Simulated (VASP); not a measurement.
# Al3Ni4F: single point with PBEsol

Al3Ni4F, a slab with vacuum:

```
Ni Al F
1.0
     2.86217    0.00000    0.00000
     0.00000    2.86217    0.00000
     0.00000    0.00000   27.58650
Ni Al F
4 3 1
Direct
  0.50000 0.50000 0.30812
  0.50000 0.50000 0.41187
  0.50000 0.50000 0.51433
  0.50000 0.50000 0.60961
  0.00000 0.00000 0.36000
  0.00000 0.00000 0.46271
  0.00000 0.00000 0.56680
  0.00000 0.00000 0.64667
```

```json
{"Program": "VASP 6.6.1", "Task": "single point", "Functional": "PBEsol", "Potentials or basis": "VASP PAW PBE potentials, release 64 (Ni_sv_GW, Al, F)", "Cutoff": "520 eV", "k mesh": "10 × 10 × 1", "Occupations": "gaussian, width 0.1 eV", "Spin": "no spin polarisation", "Dipole correction": "yes", "Further INCAR settings": "ALGO = Normal; EDIFF = 1e-06; NBANDS = 54; NELMDL = -8"}
```

The largest force is 1.068 eV/Å and the band gap on the k mesh is zero (bands 44 and 45 overlap by 0.78 eV).

Forces in eV/Å, atoms in the order of the input:
```
Ni   0.000  0.000  0.720
Ni   0.000  0.000  0.339
Ni   0.000  0.000 -0.015
Ni   0.000  0.000  0.017
Al   0.000  0.000 -1.068
Al   0.000  0.000 -0.003
Al   0.000  0.000 -0.004
F    0.000  0.000  0.013
```

Levels at points of the mesh, in eV from the Fermi level:
| k point | band 41 | band 42 | band 43 | band 44 | band 45 | band 46 | band 47 | band 48 |
| --- | --- | --- | --- | --- | --- | --- | --- | --- |
| (0.00, 0.00, 0.00) | -0.80 | -0.68 | -0.66 | -0.54 | 0.06 | 1.57 | 3.42 | 4.80 |
| (0.50, 0.00, 0.00) | -0.77 | -0.76 | -0.71 | -0.54 | -0.20 | -0.10 | 1.55 | 2.02 |
| (0.50, 0.50, 0.00) | -0.16 | -0.12 | 0.50 | 0.50 | 1.51 | 1.88 | 2.14 | 2.45 |

Wall time 11 min on 1 thread of Intel(R) Xeon(R) Platinum 8488C (Sapphire Rapids) (shared host), peak memory 0.48 GiB.

Caveat: the PAW data sets were made with another functional, which shifts forces and pressure a little; the run has no spin polarisation. With open d or f shells a metallic result of PBEsol can be an artefact of self-interaction; +U or a hybrid may open a gap.
